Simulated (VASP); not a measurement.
# CaPbSe2 (an interface model) in VASP: single point with LDA

Aim: the single point of CaPbSe2 (an interface model) with LDA.

Program: VASP 6.6.1. These are calculated values, not measurements. Logs are shortened: lines on timing, memory, paths and dates and some standing lists are left out, and cuts for length are marked.

### 1 The cell of the first run

The cell holds layers of an interface, 16 atoms: a = 4.094 Å, b = 4.094 Å, c = 23.812 Å, α = 90.00°, β = 90.00°, γ = 90.00°.

### 2 Single point, LDA

Input file INCAR:

```
SYSTEM = CaPbSe2
ALGO = Normal
EDIFF = 1E-6
ENCUT = 400
GGA = CA
GGA_COMPAT = .False.
ISIF = 2
ISMEAR = 0
LASPH = .True.
LCHARG = .False.
LREAL = .False.
LWAVE = .False.
NBANDS = 86
NELM = 120
PREC = Accurate
SIGMA = 0.03
```

Input file KPOINTS:

```
k-points
0
Gamma
  6 6 1
  0 0 0
```

Input file POSCAR:

```
CaPbSe2
1.0
    4.0944066801      0.0000000000      0.0000000000
    0.0000000000      4.0944066801      0.0000000000
    0.0000000000      0.0000000000     23.8124534675
Pb Se Ca
4 8 4
Direct
    0.0000000000      0.0000000000      0.0004666072
    0.5000000000      0.5000000000      0.1272235643
    0.0000000000      1.0000000000      0.2558493220
    0.5000000000      0.5000000000      0.3826062792
    0.5000000000      0.5000000000     -0.0030789234
    0.0000000000      1.0000000000      0.1292038794
    0.5000000000      0.5000000000      0.2538690070
    0.0000000000      1.0000000000      0.3861518097
    0.5000000000      0.5000000000      0.5092273609
    0.0000000000      0.0000000000      0.6305972249
    0.5000000000      0.5000000000      0.7524756614
    0.0000000000      0.0000000000      0.8738455254
    0.0000000000      1.0000000000      0.5087035900
    0.5000000000      0.5000000000      0.6310775261
    0.0000000000      0.0000000000      0.7519953602
    0.5000000000      0.5000000000      0.8743692964
```

Potentials or basis: VASP PAW LDA potentials, release 64 (Pb_d, Se, Ca_sv).

Run with:

```sh
> cat potpaw_LDA.64/Pb_d/POTCAR potpaw_LDA.64/Se/POTCAR potpaw_LDA.64/Ca_sv/POTCAR > POTCAR
> mpirun -np 1 vasp_std > vasp.out
```

OUTCAR:

```text
SYSTEM = CaPbSe2
   EDIFF = 1E-6
   ENCUT = 400
   GGA = CA
   ISIF = 2
   ISMEAR = 0
   LASPH = .True.
   LREAL = .False.
   NELM = 120
   PREC = Accurate

 ion  position               nearest neighbor table
   1  0.000  0.000  0.000-   5 2.90   5 2.90   5 2.90   5 2.90  12 3.02   6 3.07
   2  0.500  0.500  0.127-   6 2.90   6 2.90   6 2.90   6 2.90   7 3.02   5 3.10
   3  0.000  0.000  0.256-   7 2.90   7 2.90   7 2.90   7 2.90   6 3.02   8 3.10
   4  0.500  0.500  0.383-   8 2.90   8 2.90   8 2.90   8 2.90   9 3.02   7 3.07
   5  0.500  0.500  0.997-   1 2.90   1 2.90   1 2.90   1 2.90  16 2.92   2 3.10
   6  0.000  0.000  0.129-   2 2.90   2 2.90   2 2.90   2 2.90   3 3.02   1 3.07
[... 8 lines left out ...]
  15  0.000  0.000  0.752-  10 2.89  11 2.90  11 2.90  11 2.90  11 2.90  12 2.90
  16  0.500  0.500  0.874-  12 2.90  12 2.90  12 2.90  12 2.90  11 2.90   5 2.92

  LATTYP: Found a simple tetragonal cell.
 ALAT       =     4.0944066801
 C/A-ratio  =     5.8158496036

  Lattice vectors:

 A1 = (   4.0944066801,   0.0000000000,   0.0000000000)
 A2 = (   0.0000000000,   4.0944066801,   0.0000000000)
 A3 = (   0.0000000000,   0.0000000000,  23.8124534675)

Analysis of symmetry for initial positions (statically):
=====================================================================
 Subroutine PRICEL returns:
 Original cell was already a primitive cell.

 Routine SETGRP: Setting up the symmetry group for a
 simple tetragonal supercell.

 Subroutine GETGRP returns: Found 16 space group operations
 (whereof  8 operations were pure point group operations)
 out of a pool of 16 trial point group operations.

The static configuration has the point symmetry C_4v.
 The point group associated with its full space group is D_4h.

Analysis of symmetry for dynamics (positions and initial velocities):
=====================================================================
 Subroutine PRICEL returns:
 Original cell was already a primitive cell.

 Routine SETGRP: Setting up the symmetry group for a
 simple tetragonal supercell.

 Subroutine GETGRP returns: Found 16 space group operations
 (whereof  8 operations were pure point group operations)
 out of a pool of 16 trial point group operations.

The dynamic configuration has the point symmetry C_4v.
 The point group associated with its full space group is D_4h.

 Subroutine INISYM returns: Found 16 space group operations
 (whereof  8 operations are pure point group operations),
 and found     1 'primitive' translations

----------------------------------------------------------------------------------------

                                     Primitive cell

  volume of cell :     399.1959

  direct lattice vectors                    reciprocal lattice vectors
     4.094406680  0.000000000  0.000000000     0.244235631  0.000000000  0.000000000
     0.000000000  4.094406680  0.000000000     0.000000000  0.244235631  0.000000000
     0.000000000  0.000000000 23.812453467     0.000000000  0.000000000  0.041994833

  length of vectors
     4.094406680  4.094406680 23.812453467     0.244235631  0.244235631  0.041994833

  position of ions in fractional coordinates (direct lattice)
     0.000000000  0.000000000  0.000466607
     0.500000000  0.500000000  0.127223564
     0.000000000  0.000000000  0.255849322
     0.500000000  0.500000000  0.382606279
     0.500000000  0.500000000  0.996921077
     0.000000000  0.000000000  0.129203879
[... 8 lines left out ...]
     0.000000000  0.000000000  0.751995360
     0.500000000  0.500000000  0.874369296

  ion indices of the primitive-cell ions
   primitive index   ion index
                 1           1
                 2           2
                 3           3
                 4           4
                 5           5
                 6           6
[... 8 lines left out ...]
                15          15
                16          16

----------------------------------------------------------------------------------------

 KPOINTS: k-points

Automatic generation of k-mesh.
 Grid dimensions read from file:
 generate k-points for:    6    6    1

 Generating k-lattice:

  Cartesian coordinates                     Fractional coordinates (reciprocal lattice)
     0.040705939  0.000000000  0.000000000     0.166666667  0.000000000  0.000000000
     0.000000000  0.040705939  0.000000000     0.000000000  0.166666667  0.000000000
     0.000000000  0.000000000  0.041994833     0.000000000  0.000000000  1.000000000

  Length of vectors
     0.040705939  0.040705939  0.041994833

  Shift w.r.t. Gamma in fractional coordinates (k-lattice)
     0.000000000  0.000000000  0.000000000

 Subroutine IBZKPT returns following result:
 ===========================================

 Found     10 irreducible k-points:

 Following reciprocal coordinates:
            Coordinates               Weight
  0.000000  0.000000  0.000000      1.000000
  0.166667  0.000000  0.000000      4.000000
  0.333333  0.000000  0.000000      4.000000
  0.500000  0.000000  0.000000      2.000000
  0.166667  0.166667  0.000000      4.000000
  0.333333  0.166667  0.000000      8.000000
  0.500000  0.166667  0.000000      4.000000
  0.333333  0.333333  0.000000      4.000000
  0.500000  0.333333  0.000000      4.000000
  0.500000  0.500000  0.000000      1.000000
   k-points           NKPTS =     10   k-points in BZ     NKDIM =     10   number of bands    NBANDS=     86
   number of dos      NEDOS =    301   number of ions     NIONS =     16
   total plane-waves  NPLWV = 125440
   dimension x,y,z NGX =    28 NGY =   28 NGZ =  160
   dimension x,y,z NGXF=    56 NGYF=   56 NGZF=  320
   ions per type =               4   8   4
   NGX,Y,Z   is equivalent  to a cutoff of  11.37, 11.37, 11.17 a.u.
   NGXF,Y,Z  is equivalent  to a cutoff of  22.74, 22.74, 22.34 a.u.
 SYSTEM =  CaPbSe2
   PREC   = accura    normal or accurate (medium, high low for compatibility)
   ISTART =      0    job   : 0-new  1-cont  2-samecut
   ICHARG =      2    charge: 1-file 2-atom 10-const
   ISPIN  =      1    spin polarized calculation?
   LNONCOLLINEAR =      F non collinear calculations
   LSORBIT =      F    spin-orbit coupling
   LASPH  =      T    aspherical Exc in radial PAW
   ENCUT  =  400.0 eV  29.40 Ry    5.42 a.u.   6.68  6.68 38.83*2*pi/ulx,y,z
   NELM   =    120;   NELMIN=  2; NELMDL= -5     # of ELM steps
   EDIFF  = 0.1E-05   stopping-criterion for ELM
   LREAL  =      F    real-space projection
   EDIFFG = 0.1E-04   stopping-criterion for IOM
   NSW    =      0    number of steps for IOM
   IBRION =     -1    ionic relax: 0-MD 1-quasi-New 2-CG
   NFREE  =      0    steps in history (QN), initial steepest desc. (CG)
   ISIF   =      2    stress and relaxation
   ISYM   =      2    0-nonsym 1-usesym 2-fastsym
   POTIM  = 0.5000    time-step for ionic-motion
   TEBEG  =    0.0;   TEEND  =   0.0 temperature during run
   PSTRESS=    0.0 pullay stress
   NELECT =     144.0000    total number of electrons
   NUPDOWN=      -1.0000    fix difference up-down
   EMIN   =  10.00;   EMAX   =-10.00  energy-range for DOS
   EFERMI =   0.00;   METHOD = LEGACY
   ISMEAR =     0;   SIGMA  =   0.03  broadening in eV -4-tet -1-fermi 0-gaus
   EFERMI_NEDOS =   21; number of points for ismear=-14 and -15
   IALGO  =     38    algorithm
   IMIX   =      4    mixing-type and parameters
     AMIX     =   0.40;   BMIX     =  1.00
     AMIX_MAG =   1.60;   BMIX_MAG =  1.00
  volume/ion in A,a.u.               =      24.95       168.37
  Fermi-wavevector in a.u.,A,eV,Ry     =   1.165378  2.202246 18.478165  1.358107
  Thomas-Fermi vector in A             =   2.301905
   LORBIT       =      0    0 simple, 1 ext, 2 COOP (PROOUT), +10 PAW based schemes
   GGA     = CA    functional components
   LHFCALC =     F    Hartree Fock is set to
   AEXX    =    0.0000 exact exchange contribution
   IVDW    =     0    specifies the selected vdW correction
   LEPSILON=     F    determine dielectric tensor
   LRPA    =     F    only Hartree local field effects (RPA)
 non-spin polarized calculation
 Gauss-broadening in eV      SIGMA  =   0.03
  energy-cutoff  :      400.00
  volume of cell :      399.20
 maximum number of plane-waves:      7295
 NGX is ok and might be reduce to    28
   NGX = 13   NGY = 13   NGZ = 77

 number of electron     144.0000020 magnetization

 Free energy of the ion-electron system (eV)
  ---------------------------------------------------
  ext. energy  EPLUGINS =         0.00000000
  ---------------------------------------------------
  free energy    TOTEN  =       -79.59908636 eV

  energy without entropy =      -79.59908636  energy(sigma->0) =      -79.59908636

 E-fermi :   5.3848     XC(G=0): -10.0673

 val. band max:        5.1845059222   @ k =   0.5000   0.0000   0.0000
 cond. band min:       5.5768141101   @ k =   0.5000   0.0000   0.0000
 fundamental gap:      0.3923081879
 Fermi energy:         5.3847524305

 k-point     1 :       0.0000    0.0000    0.0000
  band No.  band energies     occupation
      1     -35.0818      2.00000
      2     -35.0815      2.00000
      3     -35.0672      2.00000
      4     -35.0602      2.00000
      5     -16.4908      2.00000
      6     -16.4732      2.00000
[... 76 lines left out ...]
     83       8.3248      0.00000
     84       8.4830      0.00000

 k-point     2 :       0.1667    0.0000    0.0000
  band No.  band energies     occupation
      1     -35.0807      2.00000
      2     -35.0805      2.00000
      3     -35.0660      2.00000
      4     -35.0599      2.00000
      5     -16.4878      2.00000
      6     -16.4814      2.00000
[... 685 lines left out ...]
     83       9.4299      0.00000
     84       9.4389      0.00000

 k-point    10 :       0.5000    0.5000    0.0000
  band No.  band energies     occupation
      1     -35.0739      2.00000
      2     -35.0739      2.00000
      3     -35.0573      2.00000
      4     -35.0573      2.00000
      5     -16.4875      2.00000
      6     -16.4875      2.00000
[... 76 lines left out ...]
     83       9.1521      0.00000
     84       9.1632      0.00000
 [bands above 84 left out]

------------------------ aborting loop because EDIFF is reached ----------------------------------------

  FORCE on cell =-STRESS in cart. coord.  units (eV):
  Direction    XX          YY          ZZ          XY          YZ          ZX
  --------------------------------------------------------------------------------------
  -------------------------------------------------------------------------------------
  Total       11.7153547     11.7153547      0.6751540      0.0000000     -0.0000000      0.0000000
  in kB       47.0197078     47.0197078      2.7097381      0.0000000     -0.0000000      0.0000000
  external PRESSURE =      32.2497179 kB  Pullay stress =       0.0000000 kB

 VOLUME and BASIS-vectors are now :
 -----------------------------------------------------------------------------
  energy-cutoff  :      400.00
  volume of cell :      399.20
      direct lattice vectors                 reciprocal lattice vectors
     4.094406680  0.000000000  0.000000000     0.244235631  0.000000000  0.000000000
     0.000000000  4.094406680  0.000000000     0.000000000  0.244235631  0.000000000
     0.000000000  0.000000000 23.812453467     0.000000000  0.000000000  0.041994833

 POSITION                                       TOTAL-FORCE (eV/Angst)
 -----------------------------------------------------------------------------------
      0.00000      0.00000      0.01111        -0.000000      0.000000     -0.002263
      2.04720      2.04720      3.02951         0.000000     -0.000000     -0.007261
      0.00000      0.00000      6.09240        -0.000000      0.000000      0.007261
      2.04720      2.04720      9.11079        -0.000000      0.000000      0.002263
      2.04720      2.04720     23.73914        -0.000000     -0.000000     -0.000383
      0.00000      0.00000      3.07666        -0.000000      0.000000     -0.013308
[... 8 lines left out ...]
      0.00000      0.00000     17.90685        -0.000000      0.000000      0.005766
      2.04720      2.04720     20.82088        -0.000000      0.000000      0.009983
 -----------------------------------------------------------------------------------
    total drift:                                0.000000      0.000000      0.000008

  FREE ENERGIE OF THE ION-ELECTRON SYSTEM (eV)
  ---------------------------------------------------
  free  energy   TOTEN  =       -79.5990863579 eV

  energy  without entropy=      -79.5990863579  energy(sigma->0) =      -79.59908636
```

Wall time 4.1 min (1 thread of Intel Xeon Platinum 8375C at 2.90GHz (Ice Lake), shared host); peak memory 0.39 GiB.

Results:

```yaml
Free_energy: -79.5991 eV
Pressure: 3.2 GPa
Largest_force: 0.015 eV/Å
Band_gap_on_the_k_mesh: 0.39 eV
```

Forces on the atoms (eV/Å):
```
Pb   0.000  0.000 -0.002
Pb   0.000  0.000 -0.007
Pb   0.000  0.000  0.007
Pb   0.000  0.000  0.002
Se   0.000  0.000  0.000
Se   0.000  0.000 -0.013
Se   0.000  0.000  0.013
Se   0.000  0.000  0.000
Se   0.000  0.000 -0.015
Se   0.000  0.000 -0.001
Se   0.000  0.000  0.001
Se   0.000  0.000  0.015
Ca   0.000  0.000 -0.010
Ca   0.000  0.000 -0.006
Ca   0.000  0.000  0.006
Ca   0.000  0.000  0.010
```

Stress tensor (GPa, compression positive):
```
4.70 0.00 0.00
0.00 4.70 0.00
0.00 0.00 0.27
```

Levels at points of the mesh, in eV from the valence-band top:
| k point | band 70 | band 71 | band 72 | band 73 | band 74 | band 75 |
| --- | --- | --- | --- | --- | --- | --- |
| (0.00, 0.00, 0.00) | -1.27 | -1.27 | -1.25 | 0.66 | 1.02 | 1.52 |
| (0.50, 0.00, 0.00) | -0.39 | 0.00 | 0.00 | 0.39 | 0.39 | 0.98 |
| (0.50, 0.50, 0.00) | -2.38 | -1.59 | -1.59 | 0.95 | 0.95 | 1.99 |

Caveat: spin-orbit coupling is left out, which moves the levels of the heavy elements.
